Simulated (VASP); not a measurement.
# Pb (P-1) in VASP: single point with r2SCAN

Aim: the single point of Pb with r2SCAN.

All numbers are computed with VASP 6.6.1; they aren't measurements. Logs are shortened: lines on timing, memory, paths and dates and some standing lists are left out, and cuts for length are marked.

## 1. The cell of the first run

The typed cell holds 1 atom: a = 3.476 Å, b = 3.523 Å, c = 3.499 Å, α = 59.64°, β = 59.57°, γ = 60.06°.

## 2. Single point, r2SCAN, non-collinear spin, zero start, spin-orbit coupling

Input file POSCAR:

```
Pb
1.0
    0.0193336300      2.4628699300      2.4528113600
    2.5028571400     -0.0067465600      2.4788915500
    2.4813249000      2.4674178800      0.0147856800
Pb
1
Direct
    0.0000000000      0.0000000000      0.0000000000
```

Input file INCAR.step1:

```
SYSTEM = Pb
ALGO = Normal ; EDIFF = 1E-4
ENCUT = 520 ; GGA = PE
GGA_COMPAT = .FALSE. ; ISMEAR = -1
KPAR = 4 ; LASPH = .TRUE.
LCHARG = .FALSE. ; LNONCOLLINEAR = .TRUE.
LREAL = .FALSE. ; LSORBIT = .TRUE.
LWAVE = .TRUE. ; MAGMOM = 0 0 0
NBANDS = 25 ; NELM = 150
PREC = Accurate ; SIGMA = 0.05
```

Input file INCAR.step2:

```
SYSTEM = Pb
ALGO = Normal ; EDIFF = 1E-6
ENCUT = 520 ; GGA_COMPAT = .FALSE.
ISIF = 2 ; ISMEAR = -1
ISTART = 1 ; KPAR = 4
LASPH = .TRUE. ; LCHARG = .FALSE.
LMIXTAU = .TRUE. ; LNONCOLLINEAR = .TRUE.
LORBIT = 11 ; LORBMOM = .TRUE.
LREAL = .FALSE. ; LSORBIT = .TRUE.
LWAVE = .FALSE. ; MAGMOM = 0 0 0
METAGGA = R2SCAN ; NBANDS = 25
NELM = 150 ; PREC = Accurate
SIGMA = 0.05
```

Input file KPOINTS:

```
k-points
0
G
  9 9 9
  0 0 0
```

Potentials or basis: VASP PAW PBE potentials, release 64 (Pb_d).

The run is started by

```
cat potpaw_PBE.64/Pb_d/POTCAR > POTCAR
cp INCAR.step1 INCAR
mpirun -np 4 vasp_ncl > vasp.out
cp INCAR.step2 INCAR
mpirun -np 4 vasp_ncl > vasp.out
```

OUTCAR:

```text
SYSTEM = Pb
   EDIFF = 1E-6
   ENCUT = 520
   ISIF = 2
   ISMEAR = -1
   ISTART = 1
   LASPH = .TRUE.
   LNONCOLLINEAR = .TRUE.
   LORBIT = 11
   LREAL = .FALSE.
   LSORBIT = .TRUE.
   METAGGA = R2SCAN
   NELM = 150
   PREC = Accurate

 ion  position               nearest neighbor table
   1  0.000  0.000  0.000-

  LATTYP: Found a triclinic cell.
 ALAT       =     6.0759608958
 B/A-ratio  =     0.5747170059
 C/A-ratio  =     0.5720860747
 COS(alpha) =     0.0040486270
 COS(beta)  =     0.2850159522
 COS(gamma) =     0.8682541366

  Lattice vectors:

 A1 = (   2.5050557500,  -4.9437809300,   2.4901860600)
 A2 = (   0.0215322400,  -2.4741644400,   2.4641058700)
 A3 = (  -0.0193336300,  -2.4628699300,  -2.4528113600)

Analysis of symmetry for initial positions (statically):
=====================================================================
 Subroutine PRICEL returns:
 Original cell was already a primitive cell.

 Routine SETGRP: Setting up the symmetry group for a
 triclinic supercell.

 Subroutine GETGRP returns: Found  2 space group operations
 (whereof  2 operations were pure point group operations)
 out of a pool of  2 trial point group operations.

The static configuration has the point symmetry S_2 .

Analysis of symmetry for dynamics (positions and initial velocities):
=====================================================================
 Subroutine PRICEL returns:
 Original cell was already a primitive cell.

 Routine SETGRP: Setting up the symmetry group for a
 triclinic supercell.

 Subroutine GETGRP returns: Found  2 space group operations
 (whereof  2 operations were pure point group operations)
 out of a pool of  2 trial point group operations.

The dynamic configuration has the point symmetry S_2 .

Analysis of structural, dynamic, and magnetic symmetry:
=====================================================================
 Subroutine PRICEL returns:
 Original cell was already a primitive cell.

 Routine SETGRP: Setting up the symmetry group for a
 triclinic supercell.

 Subroutine GETGRP returns: Found  2 space group operations
 (whereof  2 operations were pure point group operations)
 out of a pool of  2 trial point group operations.

The overall configuration has the point symmetry S_2 .

 Subroutine INISYM returns: Found  2 space group operations
 (whereof  2 operations are pure point group operations),
 and found     1 'primitive' translations
[... 149 lines left out ...]
 Fermi energy:         7.1234646621

 k-point     1 :       0.0000    0.0000    0.0000
  band No.  band energies     occupation
      1     -11.8469      1.00000
      2     -11.8469      1.00000
      3     -11.8449      1.00000
      4     -11.8449      1.00000
      5      -9.3614      1.00000
      6      -9.3614      1.00000
[... 661 lines left out ...]
     24      19.6543      0.00000
     25      19.9845      0.00000

 [... further k-points ...]

------------------------ aborting loop because EDIFF is reached ----------------------------------------

  FORCE on cell =-STRESS in cart. coord.  units (eV):
  Direction    XX          YY          ZZ          XY          YZ          ZX
  --------------------------------------------------------------------------------------
  -------------------------------------------------------------------------------------
  Total        0.2776162      0.3033708      0.3125007      0.0067923      0.0282965     -0.1021780
  in kB       14.7632636     16.1328611     16.6183774      0.3612058      1.5047716     -5.4336900
  external PRESSURE =      15.8381674 kB  Pullay stress =       0.0000000 kB

 VOLUME and BASIS-vectors are now :
 -----------------------------------------------------------------------------
  energy-cutoff  :      520.00
  volume of cell :       30.13
      direct lattice vectors                 reciprocal lattice vectors
     0.019333630  2.462869930  2.452811360    -0.203017904  0.202930537  0.205532950
     2.502857140 -0.006746560  2.478891550     0.199670019 -0.202001412  0.201255941
     2.481324900  2.467417880  0.014785680     0.203189651  0.202173159 -0.204603826

 POSITION                                       TOTAL-FORCE (eV/Angst)
 -----------------------------------------------------------------------------------
      0.00000      0.00000      0.00000         0.000000      0.000000      0.000000
 -----------------------------------------------------------------------------------
    total drift:                               -0.000000      0.000000     -0.000000

  FREE ENERGIE OF THE ION-ELECTRON SYSTEM (eV)
  ---------------------------------------------------
  free  energy   TOTEN  =       -56.8181252519 eV

  energy  without entropy=      -56.8154536553  energy(sigma->0) =      -56.81678945

 orbital moment (x)

 # of ion     p       d       tot
 ----------------------------------------
  1        -0.000  -0.000  -0.000
 ----------------------------------------
           -0.000  -0.000  -0.000

 orbital moment (y)

 # of ion     p       d       tot
 ----------------------------------------
  1        -0.000  -0.000  -0.000
 ----------------------------------------
           -0.000  -0.000  -0.000

 orbital moment (z)

 # of ion     p       d       tot
 ----------------------------------------
  1         0.000  -0.000   0.000
 ----------------------------------------
            0.000  -0.000   0.000

 Spin-Orbit-Coupling matrix elements

 Ion:    1  E_soc:     -1.1076791
 l=   1
     0.0000000    -0.1190876    -0.1189343
    -0.1190876     0.0000000    -0.1189853
    -0.1189343    -0.1189853     0.0000000
 l=   2
     0.0000000    -0.0132131     0.0000000    -0.0132133    -0.0524133
    -0.0132131     0.0000000    -0.0392862    -0.0132138    -0.0130955
     0.0000000    -0.0392862     0.0000000    -0.0392980     0.0000000
    -0.0132133    -0.0132138    -0.0392980     0.0000000    -0.0130990
    -0.0524133    -0.0130955     0.0000000    -0.0130990     0.0000000
 l=   3
     0.0000000     0.0000000     0.0000000     0.0000000     0.0000000     0.0000000     0.0000000
     0.0000000     0.0000000     0.0000000     0.0000000     0.0000000     0.0000000     0.0000000
     0.0000000     0.0000000     0.0000000     0.0000000     0.0000000     0.0000000     0.0000000
     0.0000000     0.0000000     0.0000000     0.0000000     0.0000000     0.0000000     0.0000000
     0.0000000     0.0000000     0.0000000     0.0000000     0.0000000     0.0000000     0.0000000
     0.0000000     0.0000000     0.0000000     0.0000000     0.0000000     0.0000000     0.0000000
     0.0000000     0.0000000     0.0000000     0.0000000     0.0000000     0.0000000     0.0000000

 total charge

# of ion       s       p       d       tot
------------------------------------------
    1        1.386   0.780   9.799  11.965

 magnetization (x)

# of ion       s       p       d       tot
------------------------------------------
    1        0.000   0.000   0.000   0.000

 magnetization (y)

# of ion       s       p       d       tot
------------------------------------------
    1        0.000  -0.000   0.000   0.000

 magnetization (z)

# of ion       s       p       d       tot
------------------------------------------
    1       -0.000  -0.000  -0.000  -0.000
```

OUTCAR.step1:

```text
SYSTEM = Pb
   EDIFF = 1E-4
   ENCUT = 520
   GGA = PE
   ISMEAR = -1
[... 940 lines left out ...]
     0.0000000     0.0000000     0.0000000     0.0000000     0.0000000     0.0000000     0.0000000
     0.0000000     0.0000000     0.0000000     0.0000000     0.0000000     0.0000000     0.0000000
     0.0000000     0.0000000     0.0000000     0.0000000     0.0000000     0.0000000     0.0000000
     0.0000000     0.0000000     0.0000000     0.0000000     0.0000000     0.0000000     0.0000000
     0.0000000     0.0000000     0.0000000     0.0000000     0.0000000     0.0000000     0.0000000
     0.0000000     0.0000000     0.0000000     0.0000000     0.0000000     0.0000000     0.0000000

=======================================================================

 ========================================================
```

OSZICAR.step1:

```text
N       E                     dE             d eps       ncg     rms          rms(c)
DAV:   1     0.150726869632E+03    0.15073E+03   -0.66928E+03 18322   0.135E+03
DAV:   2     0.763833789997E+01   -0.14309E+03   -0.13759E+03 18711   0.367E+02
DAV:   3    -0.370219265807E+01   -0.11341E+02   -0.11218E+02 22334   0.125E+02
DAV:   4    -0.409088668809E+01   -0.38869E+00   -0.38842E+00 22784   0.246E+01
DAV:   5    -0.411196559350E+01   -0.21079E-01   -0.21078E-01 28439   0.522E+00    0.527E-01
DAV:   6    -0.410513409480E+01    0.68315E-02   -0.10051E-02 25407   0.175E+00    0.253E-01
DAV:   7    -0.410299799250E+01    0.21361E-02   -0.32199E-03 26980   0.928E-01    0.205E-01
DAV:   8    -0.410287804253E+01    0.11995E-03   -0.12837E-04 19092   0.140E-01    0.365E-02
DAV:   9    -0.410282895050E+01    0.49092E-04   -0.77112E-05 18090   0.162E-01
   1 F= -.41028290E+01 E0= -.41015376E+01  d E =-.258280E-02  mag=    -0.0000     0.0000     0.0000
```

Wall time 33 min (4 MPI ranks of Oxide Virtual Turin-like, shared host); peak memory 0.54 GiB.

Results:

| Quantity | Value |
| --- | --- |
| Free energy | -56.8181 eV |
| Pressure | 1.6 GPa |
| Net moment | 0.00 μB per cell |
| Valence electrons inside the program's atomic spheres | Pb 11.96 |

Stress tensor (GPa, compression positive):
```
 1.48  0.04 -0.54
 0.04  1.61  0.15
-0.54  0.15  1.66
```

Moments on the atoms (μB; x, y, z):
```
Pb  0.00 0.00 0.00
```

Caveat: the PAW data sets were made with another functional, which shifts forces and pressure a little.
